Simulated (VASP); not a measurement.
Here is a VASP 6.6.1 calculation.

File INCAR:

```
SYSTEM = H2O
ALGO = Normal
EDIFF = 1E-6
ENCUT = 1000
GGA = PE
GGA_COMPAT = .FALSE.
ISIF = 2
ISMEAR = 0
LASPH = .TRUE.
LCHARG = .TRUE.
LELF = .TRUE.
LREAL = .FALSE.
LVHAR = .TRUE.
LWAVE = .FALSE.
NBANDS = 11
NELM = 120
NELMDL = -8
PREC = Accurate
SIGMA = 0.01
```

Contents of KPOINTS:

```
k-points
0
G
  1 1 1
  0 0 0
```

POSCAR

```
H2O
1.0
   12.0000000000      0.0000000000      0.0000000000
    0.0000000000     12.5000000000      0.0000000000
    0.0000000000      0.0000000000     13.0000000000
O H
1 2
Direct
    0.5000000000      0.5000000000      0.5229517360
    0.5000000000      0.5611373503      0.4770566512
    0.5000000000      0.4388626497      0.4770566512
```

Potentials or basis: VASP PAW PBE potentials, release 64 (O_h, H_h).

The run is started by

```console
$ cat potpaw_PBE.64/O_h/POTCAR potpaw_PBE.64/H_h/POTCAR > POTCAR
$ mpirun -np 1 vasp_gam > vasp.out
```

(1) Estimate the largest force.

(2) Predict the gap between the frontier levels.

Answers

(1) 0.012 eV/Å.

(2) 6.23 eV.

Timing: the PBE single point behind this (3 atoms in its input) took 10 min on one MPI rank of Intel Xeon Platinum 8375C (Ice Lake). The host was shared with other jobs, which can slow a run.
